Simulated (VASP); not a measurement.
# SiO2 (P4_2/mnm) in VASP: single point with LDA

Aim: the single point of SiO2 with LDA.

Program: VASP 6.6.1. These are calculated values, not measurements. Logs are shortened: lines on timing, memory, paths and dates and some standing lists are left out, and cuts for length are marked.

## Step 1: The cell of the first run

It takes space group P4_2/mnm (No. 136, tetragonal). The conventional cell has a = 4.177 Å, b = 4.177 Å, c = 2.665 Å, α = 90.00°, β = 90.00°, γ = 90.00°. Within 2.3 Å of Si (site symmetry mmm) lie 6 O at 1.76 to 1.81 Å. O (site symmetry m2m) has 3 Si at 1.76 to 1.81 Å and 1 O at 2.29 Å within 2.3 Å.

## Step 2: Single point, LDA

INCAR reads:

```
PREC = Accurate ; ENCUT = 600
EDIFF = 1E-6 ; ISMEAR = -1
SIGMA = 0.15 ; LREAL = False
LASPH = True ; NELM = 120
ALGO = Normal ; ISIF = 2
LWAVE = False ; LCHARG = False
GGA = CA ; NBANDS = 25
GGA_COMPAT = False
```

KPOINTS reads:

```
Automatic mesh
0
Gamma
  5 5 7
```

POSCAR reads:

```
SiO2
1.0
    4.1773000000      0.0000000000      0.0000000000
    0.0000000000      4.1773000000      0.0000000000
    0.0000000000      0.0000000000      2.6652000000
Si O
2 4
Direct
    0.0000000000      0.0000000000      0.0000000000
    0.5000000000      0.5000000000      0.5000000000
    0.3059000000      0.3059000000      0.0000000000
    0.1941000000      0.8059000000      0.5000000000
    0.6941000000      0.6941000000      0.0000000000
    0.8059000000      0.1941000000      0.5000000000
```

Potentials or basis: VASP PAW LDA potentials, release 64 (Si, O).

Launch:

```
> cat potpaw_LDA.64/Si/POTCAR potpaw_LDA.64/O/POTCAR > POTCAR
> mpirun -np 1 vasp_std > vasp.out
```

OUTCAR:

```text
PREC = Accurate
   ENCUT = 600
   EDIFF = 1E-6
   ISMEAR = -1
   LREAL = False
   LASPH = True
   NELM = 120
   ISIF = 2
   GGA = CA

 ion  position               nearest neighbor table
   1  0.000  0.000  0.000-   4 1.76   6 1.76   4 1.76   6 1.76   5 1.81   3 1.81
   2  0.500  0.500  0.500-   3 1.76   5 1.76   3 1.76   5 1.76   4 1.81   6 1.81
   3  0.306  0.306  0.000-   2 1.76   2 1.76   1 1.81
   4  0.194  0.806  0.500-   1 1.76   1 1.76   2 1.81
   5  0.694  0.694  0.000-   2 1.76   2 1.76   1 1.81
   6  0.806  0.194  0.500-   1 1.76   1 1.76   2 1.81

  LATTYP: Found a simple tetragonal cell.
 ALAT       =     4.1773000000
 C/A-ratio  =     0.6380197735

  Lattice vectors:

 A1 = (   4.1773000000,   0.0000000000,   0.0000000000)
 A2 = (   0.0000000000,   4.1773000000,   0.0000000000)
 A3 = (   0.0000000000,   0.0000000000,   2.6652000000)

Analysis of symmetry for initial positions (statically):
=====================================================================
 Subroutine PRICEL returns:
 Original cell was already a primitive cell.

 Routine SETGRP: Setting up the symmetry group for a
 simple tetragonal supercell.

 Subroutine GETGRP returns: Found 16 space group operations
 (whereof  8 operations were pure point group operations)
 out of a pool of 16 trial point group operations.

The static configuration has the point symmetry D_2h.
 The point group associated with its full space group is D_4h.

Analysis of symmetry for dynamics (positions and initial velocities):
=====================================================================
 Subroutine PRICEL returns:
 Original cell was already a primitive cell.

 Routine SETGRP: Setting up the symmetry group for a
 simple tetragonal supercell.

 Subroutine GETGRP returns: Found 16 space group operations
 (whereof  8 operations were pure point group operations)
 out of a pool of 16 trial point group operations.

The dynamic configuration has the point symmetry D_2h.
 The point group associated with its full space group is D_4h.

 Subroutine INISYM returns: Found 16 space group operations
 (whereof  8 operations are pure point group operations),
 and found     1 'primitive' translations

----------------------------------------------------------------------------------------

                                     Primitive cell

  volume of cell :      46.5073

  direct lattice vectors                    reciprocal lattice vectors
     4.177300000  0.000000000  0.000000000     0.239389079  0.000000000  0.000000000
     0.000000000  4.177300000  0.000000000     0.000000000  0.239389079  0.000000000
     0.000000000  0.000000000  2.665200000     0.000000000  0.000000000  0.375206363

  length of vectors
     4.177300000  4.177300000  2.665200000     0.239389079  0.239389079  0.375206363

  position of ions in fractional coordinates (direct lattice)
     0.000000000  0.000000000  0.000000000
     0.500000000  0.500000000  0.500000000
     0.305900000  0.305900000  0.000000000
     0.194100000  0.805900000  0.500000000
     0.694100000  0.694100000  0.000000000
     0.805900000  0.194100000  0.500000000

  ion indices of the primitive-cell ions
   primitive index   ion index
                 1           1
                 2           2
                 3           3
                 4           4
                 5           5
                 6           6

----------------------------------------------------------------------------------------

 KPOINTS: Automatic mesh

Automatic generation of k-mesh.
 Grid dimensions read from file:
 generate k-points for:    5    5    7

 Generating k-lattice:

  Cartesian coordinates                     Fractional coordinates (reciprocal lattice)
     0.047877816  0.000000000  0.000000000     0.200000000  0.000000000  0.000000000
     0.000000000  0.047877816  0.000000000     0.000000000  0.200000000  0.000000000
     0.000000000  0.000000000  0.053600909     0.000000000  0.000000000  0.142857143

  Length of vectors
     0.047877816  0.047877816  0.053600909

  Shift w.r.t. Gamma in fractional coordinates (k-lattice)
     0.000000000  0.000000000  0.000000000

 Subroutine IBZKPT returns following result:
 ===========================================

 Found     24 irreducible k-points:

 Following reciprocal coordinates:
            Coordinates               Weight
  0.000000  0.000000  0.000000      1.000000
  0.200000  0.000000  0.000000      4.000000
  0.400000  0.000000  0.000000      4.000000
  0.200000  0.200000  0.000000      4.000000
  0.400000  0.200000  0.000000      8.000000
  0.400000  0.400000  0.000000      4.000000
[... 16 lines left out ...]
  0.400000  0.200000  0.428571     16.000000
  0.400000  0.400000  0.428571      8.000000
   k-points           NKPTS =     24   k-points in BZ     NKDIM =     24   number of bands    NBANDS=     25
   number of dos      NEDOS =    301   number of ions     NIONS =      6
   total plane-waves  NPLWV =  31104
   dimension x,y,z NGX =    36 NGY =   36 NGZ =   24
   dimension x,y,z NGXF=    72 NGYF=   72 NGZF=   48
   ions per type =               2   4
   NGX,Y,Z   is equivalent  to a cutoff of  14.33, 14.33, 14.97 a.u.
   NGXF,Y,Z  is equivalent  to a cutoff of  28.65, 28.65, 29.94 a.u.
 SYSTEM =  unknown system
   PREC   = accura    normal or accurate (medium, high low for compatibility)
   ISTART =      0    job   : 0-new  1-cont  2-samecut
   ICHARG =      2    charge: 1-file 2-atom 10-const
   ISPIN  =      1    spin polarized calculation?
   LNONCOLLINEAR =      F non collinear calculations
   LSORBIT =      F    spin-orbit coupling
   LASPH  =      T    aspherical Exc in radial PAW
   ENCUT  =  600.0 eV  44.10 Ry    6.64 a.u.   8.34  8.34  5.32*2*pi/ulx,y,z
   NELM   =    120;   NELMIN=  2; NELMDL= -5     # of ELM steps
   EDIFF  = 0.1E-05   stopping-criterion for ELM
   LREAL  =      F    real-space projection
   EDIFFG = 0.1E-04   stopping-criterion for IOM
   NSW    =      0    number of steps for IOM
   IBRION =     -1    ionic relax: 0-MD 1-quasi-New 2-CG
   NFREE  =      0    steps in history (QN), initial steepest desc. (CG)
   ISIF   =      2    stress and relaxation
   ISYM   =      2    0-nonsym 1-usesym 2-fastsym
   POTIM  = 0.5000    time-step for ionic-motion
   TEBEG  =    0.0;   TEEND  =   0.0 temperature during run
   PSTRESS=    0.0 pullay stress
   NELECT =      32.0000    total number of electrons
   NUPDOWN=      -1.0000    fix difference up-down
   EMIN   =  10.00;   EMAX   =-10.00  energy-range for DOS
   EFERMI =   0.00;   METHOD = LEGACY
   ISMEAR =    -1;   SIGMA  =   0.15  broadening in eV -4-tet -1-fermi 0-gaus
   EFERMI_NEDOS =   21; number of points for ismear=-14 and -15
   IALGO  =     38    algorithm
   IMIX   =      4    mixing-type and parameters
     AMIX     =   0.40;   BMIX     =  1.00
     AMIX_MAG =   1.60;   BMIX_MAG =  1.00
  volume/ion in A,a.u.               =       7.75        52.31
  Fermi-wavevector in a.u.,A,eV,Ry     =   1.445277  2.731178 28.420200  2.088826
  Thomas-Fermi vector in A             =   2.563477
   LORBIT       =      0    0 simple, 1 ext, 2 COOP (PROOUT), +10 PAW based schemes
   GGA     = CA    functional components
   LHFCALC =     F    Hartree Fock is set to
   AEXX    =    0.0000 exact exchange contribution
   IVDW    =     0    specifies the selected vdW correction
   LEPSILON=     F    determine dielectric tensor
   LRPA    =     F    only Hartree local field effects (RPA)
 non-spin polarized calculation
  energy-cutoff  :      600.00
  volume of cell :       46.51
 maximum number of plane-waves:      1566
 NGX is ok and might be reduce to    36

 number of electron      32.0000002 magnetization

 Free energy of the ion-electron system (eV)
  ---------------------------------------------------
  ext. energy  EPLUGINS =         0.00000000
  ---------------------------------------------------
  free energy    TOTEN  =       -51.98333235 eV

  energy without entropy =      -51.98333235  energy(sigma->0) =      -51.98333235

 E-fermi :  11.0379     XC(G=0): -12.7387

 val. band max:        8.1139449974   @ k =   0.0000   0.0000   0.0000
 cond. band min:      13.7388295860   @ k =   0.0000   0.0000   0.0000
 fundamental gap:      5.6248845886
 Fermi energy:        11.0379173895

 k-point     1 :       0.0000    0.0000    0.0000
  band No.  band energies     occupation
      1     -14.3186      2.00000
      2     -10.5656      2.00000
      3     -10.5656      2.00000
      4     -10.3309      2.00000
      5      -2.8181      2.00000
      6       1.5757      2.00000
[... 17 lines left out ...]
     24      22.1558      0.00000
     25      23.6024      0.00000

 k-point     2 :       0.2000    0.0000    0.0000
  band No.  band energies     occupation
      1     -14.1056      2.00000
      2     -11.4444      2.00000
      3     -10.4561      2.00000
      4      -9.9014      2.00000
      5      -2.5527      2.00000
      6       0.6060      2.00000
[... 17 lines left out ...]
     24      21.4515      0.00000
     25      23.3157      0.00000

 k-point     3 :       0.4000    0.0000    0.0000
  band No.  band energies     occupation
      1     -13.4893      2.00000
      2     -12.5475      2.00000
      3     -10.1785      2.00000
      4      -9.8988      2.00000
      5      -1.8244      2.00000
      6      -0.7279      2.00000
[... 17 lines left out ...]
     24      22.1517      0.00000
     25      22.1714      0.00000

 k-point     4 :       0.2000    0.2000    0.0000
  band No.  band energies     occupation
      1     -13.9004      2.00000
      2     -11.6423      2.00000
      3     -10.7085      2.00000
      4      -9.8451      2.00000
      5      -2.2252      2.00000
      6       0.5986      2.00000
[... 17 lines left out ...]
     24      21.1923      0.00000
     25      23.2278      0.00000

 k-point     5 :       0.4000    0.2000    0.0000
  band No.  band energies     occupation
      1     -13.3135      2.00000
      2     -12.4519      2.00000
      3     -10.5246      2.00000
      4     -10.1039      2.00000
      5      -1.3983      2.00000
      6      -0.3229      2.00000
[... 17 lines left out ...]
     24      21.8115      0.00000
     25      22.5785      0.00000

 k-point     6 :       0.4000    0.4000    0.0000
  band No.  band energies     occupation
      1     -12.8490      2.00000
      2     -12.4121      2.00000
      3     -10.9257      2.00000
      4     -10.6269      2.00000
      5      -0.4431      2.00000
      6       0.2272      2.00000
[... 17 lines left out ...]
     24      21.9514      0.00000
     25      22.0026      0.00000
[... 393 lines left out ...]
 k-point    21 :       0.4000    0.0000    0.4286
  band No.  band energies     occupation
      1     -11.6320      2.00000
      2     -11.2259      2.00000
      3      -9.9850      2.00000
      4      -9.9104      2.00000
      5      -1.4251      2.00000
      6      -1.1435      2.00000
[... 17 lines left out ...]
     24      22.1531      0.00000
     25      22.2254      0.00000

 k-point    22 :       0.2000    0.2000    0.4286
  band No.  band energies     occupation
      1     -11.8706      2.00000
      2     -11.0560      2.00000
      3      -9.9226      2.00000
      4      -9.8485      2.00000
      5      -2.1364      2.00000
      6      -0.8062      2.00000
[... 17 lines left out ...]
     24      21.4516      0.00000
     25      22.5338      0.00000

 k-point    23 :       0.4000    0.2000    0.4286
  band No.  band energies     occupation
      1     -11.5497      2.00000
      2     -11.2077      2.00000
      3      -9.9945      2.00000
      4      -9.9382      2.00000
      5      -2.1374      2.00000
      6      -1.5937      2.00000
[... 17 lines left out ...]
     24      21.7858      0.00000
     25      22.7115      0.00000

 k-point    24 :       0.4000    0.4000    0.4286
  band No.  band energies     occupation
      1     -11.3626      2.00000
      2     -11.2217      2.00000
      3     -10.0131      2.00000
      4      -9.9918      2.00000
      5      -2.5558      2.00000
      6      -2.3374      2.00000
[... 17 lines left out ...]
     24      22.1054      0.00000
     25      23.1668      0.00000

------------------------ aborting loop because EDIFF is reached ----------------------------------------

  FORCE on cell =-STRESS in cart. coord.  units (eV):
  Direction    XX          YY          ZZ          XY          YZ          ZX
  --------------------------------------------------------------------------------------
  -------------------------------------------------------------------------------------
  Total       -1.0576290     -1.0576290     -0.5530012      0.0000000      0.0000000      0.0000000
  in kB      -36.4353361    -36.4353361    -19.0509004      0.0000000      0.0000000      0.0000000
  external PRESSURE =     -30.6405242 kB  Pullay stress =       0.0000000 kB

 VOLUME and BASIS-vectors are now :
 -----------------------------------------------------------------------------
  energy-cutoff  :      600.00
  volume of cell :       46.51
      direct lattice vectors                 reciprocal lattice vectors
     4.177300000  0.000000000  0.000000000     0.239389079  0.000000000  0.000000000
     0.000000000  4.177300000  0.000000000     0.000000000  0.239389079  0.000000000
     0.000000000  0.000000000  2.665200000     0.000000000  0.000000000  0.375206363

 POSITION                                       TOTAL-FORCE (eV/Angst)
 -----------------------------------------------------------------------------------
      0.00000      0.00000      0.00000         0.000000      0.000000      0.000000
      2.08865      2.08865      1.33260         0.000000      0.000000      0.000000
      1.27784      1.27784      0.00000         0.002986      0.002986     -0.000000
      0.81081      3.36649      1.33260        -0.002986      0.002986     -0.000000
      2.89946      2.89946      0.00000        -0.002986     -0.002986      0.000000
      3.36649      0.81081      1.33260         0.002986     -0.002986      0.000000
 -----------------------------------------------------------------------------------
    total drift:                                0.000000      0.000000     -0.000000

  FREE ENERGIE OF THE ION-ELECTRON SYSTEM (eV)
  ---------------------------------------------------
  free  energy   TOTEN  =       -51.9833323523 eV

  energy  without entropy=      -51.9833323514  energy(sigma->0) =      -51.98333235
```

Run time: 17 s. Hardware: 1 thread of Intel Xeon (Emerald Rapids), shared host; peak memory 0.16 GiB.

Results:

* Free energy: -51.9833 eV
* Pressure: -3.1 GPa
* Largest force: 0.004 eV/Å
* Band gap on the k mesh: 5.62 eV

Forces in eV/Å, atoms in the order of the input:
```
Si   0.000  0.000  0.000
Si   0.000  0.000  0.000
O    0.003  0.003  0.000
O   -0.003  0.003  0.000
O   -0.003 -0.003  0.000
O    0.003 -0.003  0.000
```

Levels at points of the mesh, in eV from the valence-band top:
| k point | band 14 | band 15 | band 16 | band 17 | band 18 | band 19 |
| --- | --- | --- | --- | --- | --- | --- |
| (0.00, 0.00, 0.00) | -0.90 | -0.90 | 0.00 | 5.62 | 6.45 | 8.33 |

Caveat: the cell stands under tension.
